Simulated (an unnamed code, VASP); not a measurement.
## Ge5P in VASP and in the unnamed code

Contents of INCAR:

```
SYSTEM = Ge5P
ALGO = Normal
EDIFF = 1E-6
EDIFFG = -0.01
ENCUT = 600
GGA = PE
IBRION = 2
ISIF = 3
ISMEAR = 0
LASPH = .TRUE.
LCHARG = .FALSE.
LREAL = .FALSE.
LWAVE = .FALSE.
NELM = 100
NSW = 100
PREC = Accurate
SIGMA = 0.1
```

KPOINTS

```
k-points
0
G
  8 8 8
  0 0 0
```

Contents of POSCAR:

```
Ge5P
1.0
    0.0000000000      3.8904925665      3.8904925665
    3.8904925665      0.0000000000      3.8904925665
    3.8904925665      3.8904925665      0.0000000000
Ge P
5 1
Direct
    0.2500000000      0.2500000000      0.2500000000
    0.1242518336      0.6252493888      0.6252493888
    0.6252493888      0.6252493888      0.6252493888
    0.6252493888      0.6252493888      0.1242518336
    0.6252493888      0.1242518336      0.6252493888
    0.0000000000      0.0000000000      0.0000000000
```

Input for the unnamed code:

```yaml
crystal:
  lattice:
    - [0.0, 3.8904925665, 3.8904925665]
    - [3.8904925665, 0.0, 3.8904925665]
    - [3.8904925665, 3.8904925665, 0.0]
  atoms:
    - { symbol: Ge, position: [0.25, 0.25, 0.25] }
    - { symbol: Ge, position: [0.1242518336, 0.6252493888, 0.6252493888] }
    - { symbol: Ge, position: [0.6252493888, 0.6252493888, 0.6252493888] }
    - { symbol: Ge, position: [0.6252493888, 0.6252493888, 0.1242518336] }
    - { symbol: Ge, position: [0.6252493888, 0.1242518336, 0.6252493888] }
    - { symbol: P, position: [0.0, 0.0, 0.0] }
basis:
  ecutwfc: 420
kpoints:
  mp_grid: { grid: [8, 8, 8] }
hamiltonian:
  xc: pbe
scf:
  occupations: { method: gaussian, width: 0.1 }
output:
  forces: true
  stress: true
  eigenvalues: true
relax:
  adjacent_minimum: "off"
  f_tol: 0.01
  max_steps: 80
  cell: { stress_tol: 0.05 }
```

Change from the starting cell: species swapped into the ZrNi5 type (F-43m, No. 216).

Alike in both runs: task relaxation of cell and atoms; functional PBE; k mesh 8 × 8 × 8; occupations gaussian, width 0.1 eV; no spin polarisation.

|  | VASP | unnamed code |
| --- | --- | --- |
| version | VASP 6.6.1 | unnamed code |
| potentials or method | VASP PAW PBE potentials, release 64 (Ge_d, P) | scalar-relativistic, plane waves, PAW |
| plane-wave cutoff (eV) | 600 | 420 |
| valence electrons in the cell | 75 | 75 |

|  | VASP | unnamed code | unnamed code less VASP |
| --- | --- | --- | --- |
| gap on the k mesh at the Fermi level, each at its own relaxed structure (eV) | none | none | - |
| relaxed volume (Å³/atom) | 19.63 | 19.63 | 0.000 |
| relaxed length of the cell vector where the two differ most in proportion (Å) | 5.502 | 5.502 | 0.0000 |

A gap of «none» marks a metal or a gap that the smearing closes.

Noted on VASP's run: the relaxation stopped at its first step, so nothing moved.

Cost of the runs:

|  | VASP | unnamed code |
| --- | --- | --- |
| wall time | not given | 47 s |
| run on | 1 core | 1 thread |
| processor | Intel Xeon 6975P-C (Granite Rapids) | Intel Xeon at 2.5 GHz (Skylake/Cascade Lake) |
| launch command | `mpirun -np 1 vasp_std > vasp.out` | `dft run input.yaml --threads 1 --pin off --max-ram 2560MiB --backend cpu --events-out ev --progress --plain --runs-dir out` |

Each time is that of a single run on a shared host, so it is rough. The unnamed code's time covers its whole relaxation, of 2 steps. The unnamed code was a development build.
